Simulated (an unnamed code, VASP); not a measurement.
**Two plane-wave programs on CaSe**

```
CELL_PARAMETERS angstrom
4.13168 0.00000 0.00000
-2.06584 3.57814 0.00000
0.00000 0.00000 7.16250
ATOMIC_POSITIONS crystal
Ca 0.00000 0.00000 0.00000
Ca 0.00000 0.00000 0.50000
Se 0.33333 0.66667 0.25000
Se 0.66667 0.33333 0.75000
```

Alike in both runs: task single point; functional LDA; k mesh 12 × 12 × 4; no spin polarisation.

|  | VASP | unnamed code |
| --- | --- | --- |
| version | VASP 6.6.1 | unnamed code |
| potentials or method | VASP PAW LDA potentials, release 64 (Ca_sv, Se) | plane waves, PAW |
| plane-wave cutoff (eV) | 520 | 420 |
| occupations | gaussian, width 0.01 eV | fixed |
| valence electrons in the cell | 32 | 52 |

The unnamed code gave:

| Item | Value |
| --- | --- |
| gap on the k mesh at the Fermi level (eV) | 2.04 |
| pressure (GPa) | -3.5 |
| traceless stress, the component that is largest in VASP (GPa) | -0.10 |

Question: Estimate VASP's values.

Answer: gap on the k mesh at the Fermi level (eV): 2.03; pressure (GPa): -3.3; traceless stress, the component that is largest in VASP (GPa): -0.08.

LDA's correlation is that of Perdew and Zunger in VASP and of Perdew and Wang (1992) in the unnamed code. VASP's potentials hold 32 valence electrons a cell and the unnamed code's 52, so a difference there can come from the potentials and not from the codes.

Time and hardware:

- unnamed code: 5.6 s of wall time on 2 threads of an Arm Neoverse V1, started by `dft run input.yaml --threads 2 --pin off --max-ram 2211MiB --backend cpu --events-out ev --progress --plain --runs-dir out`.

Each run was timed once on a host shared with other jobs, which can slow it. A run may also have computed things that aren't shown. The unnamed code was a development build.
